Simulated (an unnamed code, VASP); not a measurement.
## PbF2: VASP beside the unnamed code

```xyz
3
Lattice="0.0300 3.0004 3.0004 3.0304 0.0000 3.0304 3.0004 3.0004 0.0300" Properties=species:S:1:pos:R:3 pbc="T T T"
Pb    0.0000    0.0000    0.0000
F     1.5152    1.5002    1.5152
F     4.5456    4.5005    4.5456
```

Change from the starting cell: strain e5 = +0.02, atoms carried along.

Alike in both runs: task single point; functional PBE; k mesh 10 × 10 × 10; occupations gaussian, width 0.05 eV; no spin polarisation.

|  | VASP | unnamed code |
| --- | --- | --- |
| version | VASP 6.6.1 | unnamed code |
| potentials or method | VASP PAW PBE potentials, release 64 (Pb_d, F) | scalar-relativistic, plane waves, PAW |
| plane-wave cutoff (eV) | 520 | 420 |
| valence electrons in the cell | 28 | 28 |

The unnamed code gave:

- gap on the k mesh at the Fermi level (eV): 4.41
- least direct gap on the mesh (eV): 4.56
- pressure (GPa): 0.0
- traceless stress, the component that is largest in VASP (GPa): -0.54
- rms of the force components (eV/Å): 0.020

Question: Estimate VASP's values.

Answer: gap on the k mesh at the Fermi level (eV): 4.41; least direct gap on the mesh (eV): 4.56; pressure (GPa): -0.2; traceless stress, the component that is largest in VASP (GPa): -0.55; rms of the force components (eV/Å): 0.020.

Atom by atom the forces differ by 0.000 eV/Å (rms over components).

Neither program's run includes spin-orbit coupling.

Cost of the runs:

|  | VASP | unnamed code |
| --- | --- | --- |
| wall time | not given | 4.7 s |
| run on | 1 core | 2 threads |
| processor | AMD EPYC 7R13 (Zen 3) | Arm Neoverse V1 |
| launch command | `mpirun -np 1 vasp_std > vasp.out` | `dft run input.yaml --threads 2 --pin off --max-ram 2662MiB --backend cpu --events-out ev --progress --plain --runs-dir out` |

Each run was timed once on a shared host, so it is rough. A run may also have computed things that aren't shown. The unnamed code was a development build.
